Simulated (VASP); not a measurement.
# ScAl5 (P-6m2) in VASP: notebook

Runs on ScAl5. Level: PBE. Tasks: single point.

Everything below comes from runs of VASP 6.6.1. Logs are shortened: lines on timing, memory, paths and dates and some standing lists are left out, and cuts for length are marked.

## 1. The cell of the first run

Symmetry: P-6m2, No. 187, hexagonal system. Conventional cell: a = 2.819 Å, b = 2.819 Å, c = 14.031 Å, α = 90.00°, β = 90.00°, γ = 120.00°. Sc (site symmetry -6m2) has 6 Sc at 2.82 Å and 6 Al at 2.85 Å within 3.7 Å. Al (site symmetry 3m) has 9 Al at 2.82 to 2.85 Å and 3 Sc at 2.85 Å within 3.7 Å. Al (site symmetry -6m2) has 12 Al at 2.82 to 2.85 Å within 3.7 Å. Within 3.7 Å of Al (site symmetry 3m) lie 12 Al at 2.82 to 2.85 Å.

## 2. Single point, PBE

Input file INCAR:

```
PREC     = Accurate       # precision mode
ENCUT    = 520            # plane-wave cutoff, eV
EDIFF    = 1E-6           # SCF threshold, eV
ISMEAR   = 0              # smearing method
SIGMA    = 0.1            # smearing width, eV
LREAL    = False          # projectors in reciprocal space
LASPH    = True           # aspherical terms in the spheres
NELM     = 80             # most SCF steps
ALGO     = Fast           # electronic algorithm
ISIF     = 2              # what is computed and relaxed
LWAVE    = False          # write WAVECAR
LCHARG   = False          # write CHGCAR
GGA      = PE             # functional
NBANDS   = 22             # bands
```

Input file KPOINTS:

```
Automatic mesh
0
Gamma
  6 6 2
```

Input file POSCAR:

```
ScAl5
1.0
    2.8189084900      0.0000000000      0.0000000000
   -1.4094542400      2.4412463600      0.0000000000
    0.0000000000      0.0000000000     14.0309082100
Sc Al
1 5
Direct
    0.6666666700      0.3333333300      0.5000000000
    0.3333333300      0.6666666700      0.6666666700
    0.3333333300      0.6666666700      0.0000000000
    0.3333333300      0.6666666700      0.3333333300
    0.6666666700      0.3333333300      0.8333333300
    0.6666666700      0.3333333300      0.1666666700
```

Potentials or basis: VASP PAW PBE potentials, release 64 (Sc_sv, Al).

On the command line:

```bash
> cat potpaw_PBE.64/Sc_sv/POTCAR potpaw_PBE.64/Al/POTCAR > POTCAR
> mpirun -np 1 vasp_std > vasp.out
```

OUTCAR:

```text
PREC = Accurate
   ENCUT = 520
   EDIFF = 1E-6
   ISMEAR = 0
   LREAL = False
   LASPH = True
   NELM = 80
   ISIF = 2
   GGA = PE

 ion  position               nearest neighbor table
   1  0.667  0.333  0.500-   2 2.85   4 2.85   2 2.85   4 2.85   2 2.85   4 2.85
   2  0.333  0.667  0.667-   5 2.85   5 2.85   5 2.85   1 2.85   1 2.85   1 2.85
   3  0.333  0.667  0.000-   5 2.85   6 2.85   5 2.85   6 2.85   5 2.85   6 2.85
   4  0.333  0.667  0.333-   6 2.85   6 2.85   6 2.85   1 2.85   1 2.85   1 2.85
   5  0.667  0.333  0.833-   2 2.85   2 2.85   2 2.85   3 2.85   3 2.85   3 2.85
   6  0.667  0.333  0.167-   4 2.85   4 2.85   4 2.85   3 2.85   3 2.85   3 2.85

  LATTYP: Found a hexagonal cell.
 ALAT       =     2.8189084900
 C/A-ratio  =     4.9774259291

  Lattice vectors:

 A1 = (   2.8189084900,   0.0000000000,   0.0000000000)
 A2 = (  -1.4094542400,   2.4412463600,   0.0000000000)
 A3 = (   0.0000000000,   0.0000000000,  14.0309082100)

Analysis of symmetry for initial positions (statically):
=====================================================================
 Subroutine PRICEL returns:
 Original cell was already a primitive cell.

 Routine SETGRP: Setting up the symmetry group for a
 hexagonal supercell.

 Subroutine GETGRP returns: Found 12 space group operations
 (whereof 12 operations were pure point group operations)
 out of a pool of 24 trial point group operations.

The static configuration has the point symmetry D_3h.

Analysis of symmetry for dynamics (positions and initial velocities):
=====================================================================
 Subroutine PRICEL returns:
 Original cell was already a primitive cell.

 Routine SETGRP: Setting up the symmetry group for a
 hexagonal supercell.

 Subroutine GETGRP returns: Found 12 space group operations
 (whereof 12 operations were pure point group operations)
 out of a pool of 24 trial point group operations.

The dynamic configuration has the point symmetry D_3h.

 Subroutine INISYM returns: Found 12 space group operations
 (whereof 12 operations are pure point group operations),
 and found     1 'primitive' translations

----------------------------------------------------------------------------------------

                                     Primitive cell

  volume of cell :      96.5558

  direct lattice vectors                    reciprocal lattice vectors
     2.818908490  0.000000000  0.000000000     0.354747238  0.204813413  0.000000000
    -1.409454240  2.441246360  0.000000000     0.000000000  0.409626827  0.000000000
     0.000000000  0.000000000 14.030908210     0.000000000  0.000000000  0.071271224

  length of vectors
     2.818908490  2.818908485 14.030908210     0.409626826  0.409626827  0.071271224

  position of ions in fractional coordinates (direct lattice)
     0.666666670  0.333333330  0.500000000
     0.333333330  0.666666670  0.666666670
     0.333333330  0.666666670  0.000000000
     0.333333330  0.666666670  0.333333330
     0.666666670  0.333333330  0.833333330
     0.666666670  0.333333330  0.166666670

  ion indices of the primitive-cell ions
   primitive index   ion index
                 1           1
                 2           2
                 3           3
                 4           4
                 5           5
                 6           6

----------------------------------------------------------------------------------------

 KPOINTS: Automatic mesh

Automatic generation of k-mesh.
 Grid dimensions read from file:
 generate k-points for:    6    6    2

 Generating k-lattice:

  Cartesian coordinates                     Fractional coordinates (reciprocal lattice)
     0.059124540  0.034135569  0.000000000     0.166666667  0.000000000  0.000000000
     0.000000000  0.068271138  0.000000000     0.000000000  0.166666667  0.000000000
     0.000000000  0.000000000  0.035635612     0.000000000  0.000000000  0.500000000

  Length of vectors
     0.068271138  0.068271138  0.035635612

  Shift w.r.t. Gamma in fractional coordinates (k-lattice)
     0.000000000  0.000000000  0.000000000

 Subroutine IBZKPT returns following result:
 ===========================================

 Found     14 irreducible k-points:

 Following reciprocal coordinates:
            Coordinates               Weight
  0.000000  0.000000  0.000000      1.000000
  0.166667  0.000000  0.000000      6.000000
  0.333333  0.000000  0.000000      6.000000
  0.500000 -0.000000  0.000000      3.000000
  0.166667  0.166667  0.000000      6.000000
  0.333333  0.166667  0.000000     12.000000
  0.333333  0.333333  0.000000      2.000000
  0.000000  0.000000  0.500000      1.000000
  0.166667  0.000000  0.500000      6.000000
  0.333333  0.000000  0.500000      6.000000
  0.500000 -0.000000  0.500000      3.000000
  0.166667  0.166667  0.500000      6.000000
  0.333333  0.166667  0.500000     12.000000
  0.333333  0.333333  0.500000      2.000000
   k-points           NKPTS =     14   k-points in BZ     NKDIM =     14   number of bands    NBANDS=     22
   number of dos      NEDOS =    301   number of ions     NIONS =      6
   total plane-waves  NPLWV =  62208
   dimension x,y,z NGX =    24 NGY =   24 NGZ =  108
   dimension x,y,z NGXF=    48 NGYF=   48 NGZF=  216
   ions per type =               1   5
   NGX,Y,Z   is equivalent  to a cutoff of  14.15, 14.15, 12.80 a.u.
   NGXF,Y,Z  is equivalent  to a cutoff of  28.31, 28.31, 25.59 a.u.
 SYSTEM =  unknown system
   PREC   = accura    normal or accurate (medium, high low for compatibility)
   ISTART =      0    job   : 0-new  1-cont  2-samecut
   ICHARG =      2    charge: 1-file 2-atom 10-const
   ISPIN  =      1    spin polarized calculation?
   LNONCOLLINEAR =      F non collinear calculations
   LSORBIT =      F    spin-orbit coupling
   LASPH  =      T    aspherical Exc in radial PAW
   ENCUT  =  520.0 eV  38.22 Ry    6.18 a.u.   5.24  5.24 26.09*2*pi/ulx,y,z
   NELM   =     80;   NELMIN=  2; NELMDL= -5     # of ELM steps
   EDIFF  = 0.1E-05   stopping-criterion for ELM
   LREAL  =      F    real-space projection
   EDIFFG = 0.1E-04   stopping-criterion for IOM
   NSW    =      0    number of steps for IOM
   IBRION =     -1    ionic relax: 0-MD 1-quasi-New 2-CG
   NFREE  =      0    steps in history (QN), initial steepest desc. (CG)
   ISIF   =      2    stress and relaxation
   ISYM   =      2    0-nonsym 1-usesym 2-fastsym
   POTIM  = 0.5000    time-step for ionic-motion
   TEBEG  =    0.0;   TEEND  =   0.0 temperature during run
   PSTRESS=    0.0 pullay stress
   NELECT =      26.0000    total number of electrons
   NUPDOWN=      -1.0000    fix difference up-down
   EMIN   =  10.00;   EMAX   =-10.00  energy-range for DOS
   EFERMI =   0.00;   METHOD = LEGACY
   ISMEAR =     0;   SIGMA  =   0.10  broadening in eV -4-tet -1-fermi 0-gaus
   EFERMI_NEDOS =   21; number of points for ismear=-14 and -15
   IALGO  =     68    algorithm
   IMIX   =      4    mixing-type and parameters
     AMIX     =   0.40;   BMIX     =  1.00
     AMIX_MAG =   1.60;   BMIX_MAG =  1.00
  volume/ion in A,a.u.               =      16.09       108.60
  Fermi-wavevector in a.u.,A,eV,Ry     =   1.057158  1.997739 15.205635  1.117583
  Thomas-Fermi vector in A             =   2.192420
   LORBIT       =      0    0 simple, 1 ext, 2 COOP (PROOUT), +10 PAW based schemes
   GGA     = PE    functional components
   LHFCALC =     F    Hartree Fock is set to
   AEXX    =    0.0000 exact exchange contribution
   IVDW    =     0    specifies the selected vdW correction
   LEPSILON=     F    determine dielectric tensor
   LRPA    =     F    only Hartree local field effects (RPA)
 non-spin polarized calculation
 RMM-DIIS sequential band-by-band and
 Gauss-broadening in eV      SIGMA  =   0.10
  energy-cutoff  :      520.00
  volume of cell :       96.56
 maximum number of plane-waves:      2624
 NGX is ok and might be reduce to    24

 number of electron      26.0000000 magnetization

 Free energy of the ion-electron system (eV)
  ---------------------------------------------------
  ext. energy  EPLUGINS =         0.00000000
  ---------------------------------------------------
  free energy    TOTEN  =       -24.87938498 eV

  energy without entropy =      -24.86132051  energy(sigma->0) =      -24.87035274

 E-fermi :   7.9521     XC(G=0): -10.5303

 val. band max:        7.9309593577   @ k =   0.3333   0.0000   0.5000
 cond. band min:       7.9780172241   @ k =   0.5000  -0.0000   0.5000
 fundamental gap:      0.0470578664
 Fermi energy:         7.9520998687

 k-point     1 :       0.0000    0.0000    0.0000
  band No.  band energies     occupation
      1     -40.7008      2.00000
      2     -19.5044      2.00000
      3     -18.7329      2.00000
      4     -18.7329      2.00000
      5      -3.1626      2.00000
      6      -2.4597      2.00000
[... 14 lines left out ...]
     21      19.2724      0.00000
     22      19.3703      0.00000

 k-point     2 :       0.1667    0.0000    0.0000
  band No.  band energies     occupation
      1     -40.6451      2.00000
      2     -19.4486      2.00000
      3     -19.0429      2.00000
      4     -18.7997      2.00000
      5      -2.4742      2.00000
      6      -1.7836      2.00000
[... 14 lines left out ...]
     21      15.0271      0.00000
     22      16.2751      0.00000

 k-point     3 :       0.3333    0.0000    0.0000
  band No.  band energies     occupation
      1     -40.5316      2.00000
      2     -19.6313      2.00000
      3     -19.3355      2.00000
      4     -18.9306      2.00000
      5      -0.4331      2.00000
      6       0.2204      2.00000
[... 14 lines left out ...]
     21      13.0127      0.00000
     22      13.0419      0.00000
[... 226 lines left out ...]
 k-point    13 :       0.3333    0.1667    0.5000
  band No.  band energies     occupation
      1     -40.4741      2.00000
      2     -19.7641      2.00000
      3     -19.2785      2.00000
      4     -19.1599      2.00000
      5       1.5812      2.00000
      6       2.1536      2.00000
[... 14 lines left out ...]
     21      10.9749      0.00000
     22      11.8876      0.00000

 k-point    14 :       0.3333    0.3333    0.5000
  band No.  band energies     occupation
      1     -40.4452      2.00000
      2     -19.5609      2.00000
      3     -19.5527      2.00000
      4     -19.2500      2.00000
      5       4.7292      2.00000
      6       4.8117      2.00000
[... 14 lines left out ...]
     21      10.2697      0.00000
     22      10.3555      0.00000

------------------------ aborting loop because EDIFF is reached ----------------------------------------

  FORCE on cell =-STRESS in cart. coord.  units (eV):
  Direction    XX          YY          ZZ          XY          YZ          ZX
  --------------------------------------------------------------------------------------
  -------------------------------------------------------------------------------------
  Total        6.6373360      6.6373359      3.8108229      0.0000000      0.0000000      0.0000000
  in kB      110.1351667    110.1351664     63.2340476      0.0000002      0.0000000      0.0000000
  external PRESSURE =      94.5014603 kB  Pullay stress =       0.0000000 kB

 VOLUME and BASIS-vectors are now :
 -----------------------------------------------------------------------------
  energy-cutoff  :      520.00
  volume of cell :       96.56
      direct lattice vectors                 reciprocal lattice vectors
     2.818908490  0.000000000  0.000000000     0.354747238  0.204813413  0.000000000
    -1.409454240  2.441246360  0.000000000     0.000000000  0.409626827  0.000000000
     0.000000000  0.000000000 14.030908210     0.000000000  0.000000000  0.071271224

 POSITION                                       TOTAL-FORCE (eV/Angst)
 -----------------------------------------------------------------------------------
      1.40945      0.81375      7.01545        -0.000000      0.000000      0.000000
     -0.00000      1.62750      9.35394         0.000000     -0.000000      0.682332
     -0.00000      1.62750      0.00000         0.000000     -0.000000      0.000000
     -0.00000      1.62750      4.67697         0.000000     -0.000000     -0.682332
      1.40945      0.81375     11.69242         0.000000     -0.000000     -0.210901
      1.40945      0.81375      2.33848         0.000000     -0.000000      0.210901
 -----------------------------------------------------------------------------------
    total drift:                               -0.000015      0.000009      0.000000

  FREE ENERGIE OF THE ION-ELECTRON SYSTEM (eV)
  ---------------------------------------------------
  free  energy   TOTEN  =       -24.8793849770 eV

  energy  without entropy=      -24.8613205068  energy(sigma->0) =      -24.87035274
```

It took 34 s on 1 thread of AMD EPYC 9R45 (Zen 5), shared host; peak memory 0.21 GiB.

What came out:

```yaml
Free_energy: -24.8794 eV
Pressure: 9.5 GPa
Largest_force: 0.682 eV/Å
Band_gap_on_the_k_mesh: zero (bands 13 and 14 overlap by 2.75 eV)
```

Forces in eV/Å, atoms in the order of the input:
```
Sc   0.000  0.000  0.000
Al   0.000  0.000  0.682
Al   0.000  0.000  0.000
Al   0.000  0.000 -0.682
Al   0.000  0.000 -0.211
Al   0.000  0.000  0.211
```

Levels at points of the mesh, in eV from the Fermi level:
```csv
k point,band 9,band 10,band 11,band 12,band 13,band 14,band 15,band 16,band 17,band 18
"(0.00, 0.00, 0.00)",-6.71,-3.93,-3.12,-0.53,1.39,2.29,2.29,3.91,4.33,4.33
"(0.50, 0.00, 0.00)",-3.99,-3.16,-2.99,-1.87,-1.70,-0.70,-0.05,0.04,1.88,3.06
"(0.00, 0.00, 0.50)",-6.01,-4.97,-1.80,-1.39,1.39,2.29,2.29,4.33,4.33,4.38
"(0.50, 0.00, 0.50)",-3.78,-3.52,-2.54,-2.17,-1.59,-1.06,0.03,0.90,1.37,2.11
```

Caveat: the k points lie up to 0.43 Å⁻¹ apart, too coarse for converged energies and pressures of a metal.

[end of part 1 of 2]

The gap in the log of VASP goes by the Fermi energy; the results here count the filled bands.